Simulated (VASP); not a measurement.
Wanted: the native input for a VASP 6.6.1 run.

| Item | Value |
| --- | --- |
| Task | relaxation of cell and atoms |
| Functional | PBEsol |
| Potentials or basis | VASP PAW PBE potentials, release 64 (Pb_d) |
| Cutoff | 500 eV |
| k mesh | 14 × 14 × 14 |
| Occupations | fermi-dirac, width 0.1 eV |
| Spin | no spin polarisation |
| Target pressure | 0.57 GPa |
| Dipole correction | no |
| Further INCAR settings | ALGO = Normal; EDIFF = 1e-07; IBRION = 2; EDIFFG = -0.005; NSW = 60; ISIF = 3 |

The structure of Pb lies in POSCAR:

```
Pb
1.0
    0.0000000000      2.4581910623      2.4581910623
    2.4581910623      0.0000000000      2.4581910623
    2.4581910623      2.4581910623      0.0000000000
Pb
1
Direct
    0.0000000000      0.0000000000      0.0000000000
```

The input as run:

INCAR

```
PREC = Accurate
ENCUT = 500
EDIFF = 1E-7
ISMEAR = -1
SIGMA = 0.1
LREAL = False
LASPH = True
NELM = 120
ALGO = Normal
ISIF = 3
LWAVE = False
LCHARG = False
GGA = PS
IBRION = 2
NSW = 60
EDIFFG = -0.005
PSTRESS = 5.699999999999999
GGA_COMPAT = False
NELMIN = 4
```

KPOINTS

```
Automatic mesh
0
Gamma
  14 14 14
```

Potentials or basis: VASP PAW PBE potentials, release 64 (Pb_d).

The run is started by

```sh
$ cat potpaw_PBE.64/Pb_d/POTCAR > POTCAR
$ mpirun -np 1 vasp_std > vasp.out
```

It gave:

- Relaxed volume: 29.67 Å³/atom
- Relaxed cell: a = 3.475 Å, b = 3.475 Å, c = 3.475 Å, α = 60.00°, β = 60.00°, γ = 60.00°
- Space group after relaxing (to 0.1 Å): Fm-3m (No. 225)
- Energy change on relaxing (the run minimises the enthalpy): +0.1 meV/atom
- Ionic steps: 3
- Pressure after relaxing: 0.6 GPa
- Band gap on the k mesh: zero (bands 7 and 8 overlap by 9.20 eV)

Caveat: the cell is relaxed towards a set pressure, so the run minimises the enthalpy, not the energy; the PAW data sets were made with another functional, which shifts forces and pressure a little; spin-orbit coupling is left out, which moves the levels of the heavy elements.

Wall time 2.1 min on 1 thread of Intel Xeon 8481C, with other jobs on the host, peak memory 0.18 GiB.
